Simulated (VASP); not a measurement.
Input of a VASP 6.6.1 run:

The input POSCAR:

```
O
1.0
   11.0000000000      0.0000000000      0.0000000000
    0.0000000000     11.5000000000      0.0000000000
    0.0000000000      0.0000000000     12.0000000000
O
2
Direct
    0.5000000000      0.5000000000      0.4491666667
    0.5000000000      0.5000000000      0.5508333333
```

Contents of INCAR.step1:

```
PREC = Accurate
ENCUT = 520
ISMEAR = 0
SIGMA = 0.02
LREAL = F
LASPH = T
NELM = 150
ISPIN = 2
MAGMOM = 0.63 0.63
GGA = PE
ALGO = Normal
EDIFF = 1E-4
LWAVE = T
LCHARG = F
```

INCAR.step2

```
PREC = Accurate
ENCUT = 520
EDIFF = 1E-7
ISMEAR = 0
SIGMA = 0.02
LREAL = F
LASPH = T
NELM = 150
ALGO = Normal
ISIF = 2
LWAVE = F
LCHARG = F
ISPIN = 2
MAGMOM = 0.63 0.63
LORBIT = 11
METAGGA = R2SCAN
LMIXTAU = T
IBRION = 2
NSW = 80
EDIFFG = -0.01
ISTART = 1
```

KPOINTS

```
regular mesh
0
Gamma
  1 1 1
```

Potentials or basis: VASP PAW PBE potentials, release 64 (O).

Launch:

```bash
$ cat potpaw_PBE.64/O/POTCAR > POTCAR
$ cp INCAR.step1 INCAR
$ mpirun -np 1 vasp_gam > vasp.out
$ cp INCAR.step2 INCAR
$ mpirun -np 1 vasp_gam > vasp.out
```

**Question.** Estimate the site moments.

**Answer.** O +0.83 μB.

**Question.** Predict the gap between the frontier levels.

**Answer.** 3.44 eV.

The path:
```tsv
step	energy change (eV)	largest force (eV/Å)	pressure (GPa)
1	0.0000	0.1937	0.00
2	0.0098	1.2141	-0.06
3	-0.0003	0.0025	-0.01
```

Caveat: the standard files for N, O and F lose accuracy on very short bonds; the PAW data sets were made with another functional, which shifts forces and pressure a little.

The r2SCAN relaxation behind this (2 atoms in its input) took 23 min (wall time) on one MPI rank of Intel Xeon 6975P-C (Granite Rapids). The host was shared with other jobs, which can slow a run.
